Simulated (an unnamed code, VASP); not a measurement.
## CaSe in VASP and in the unnamed code

INCAR

```
ALGO     = Normal         # electronic algorithm
EDIFF    = 1E-7           # SCF threshold, eV
ENCUT    = 520            # plane-wave cutoff, eV
ISIF     = 2              # what is computed and relaxed
ISMEAR   = 0              # smearing method
LASPH    = True           # aspherical terms in the spheres
LCHARG   = False          # write CHGCAR
LREAL    = False          # projectors in reciprocal space
LWAVE    = False          # write WAVECAR
NBANDS   = 15             # bands
NELM     = 60             # most SCF steps
PREC     = Accurate       # precision mode
SIGMA    = 0.2            # smearing width, eV
```

The input KPOINTS:

```
k-points
0
Gamma
  9 9 9
```

POSCAR

```
CaSe
1.0
    0.0000000000      2.9702381052      2.9702381052
    2.9702381052      0.0000000000      2.9702381052
    2.9702381052      2.9702381052      0.0000000000
Ca Se
1 1
Direct
    0.0000000000      0.0000000000      0.0000000000
    0.5000000000      0.5000000000      0.5000000000
```

Input for the unnamed code:

```yaml
crystal:
  lattice:
    - [0.0, 2.9702381052, 2.9702381052]
    - [2.9702381052, 0.0, 2.9702381052]
    - [2.9702381052, 2.9702381052, 0.0]
  atoms:
    - { symbol: Ca, position: [0.0, 0.0, 0.0] }
    - { symbol: Se, position: [0.5, 0.5, 0.5] }
kpoints:
  mp_grid: { grid: [9, 9, 9] }
scf:
  occupations: { method: gaussian, width: 0.2 }
hamiltonian:
  xc: lda
  pseudopotentials: { kind: all_electron, lapw: { basis_error: 0.00025 } }
output:
  forces: true
  stress: true
  eigenvalues: true
```

Alike in both runs: task single point; functional LDA; k mesh 9 × 9 × 9; occupations gaussian, width 0.2 eV; no spin polarisation.

```csv
,VASP,unnamed code
version,VASP 6.6.1,unnamed code
potentials or method,"VASP PAW LDA potentials, release 64 (Ca_sv, Se), cutoff 520 eV","all-electron LAPW, scalar-relativistic"
```

The unnamed code gave:

```
gap on the k mesh at the Fermi level (eV) : 1.95
pressure (GPa)                            : -3.7
```

Task: Estimate VASP's values.

Result: gap on the k mesh at the Fermi level (eV): 1.93; pressure (GPa): -3.5.

LDA's correlation is that of Perdew and Zunger in VASP and of Perdew and Wang (1992) in the unnamed code. The unnamed code ran all-electron here, and VASP with PAW potentials.

Time and hardware:

|  | VASP | unnamed code |
| --- | --- | --- |
| wall time | not given | 7.5 s |
| run on | 1 core | 1 thread |
| processor | Intel Xeon Platinum 8488C (Sapphire Rapids) | Arm Neoverse V1 |
| launch command | `mpirun -np 1 vasp_std > vasp.out` | `dft run input.yaml --threads 1 --pin off --max-ram 2048MiB --backend cpu --events-out ev --progress --plain --runs-dir out` |

Each time is that of a single run on a shared host, so it is rough. A time includes anything else that the run computed. The unnamed code was a development build.
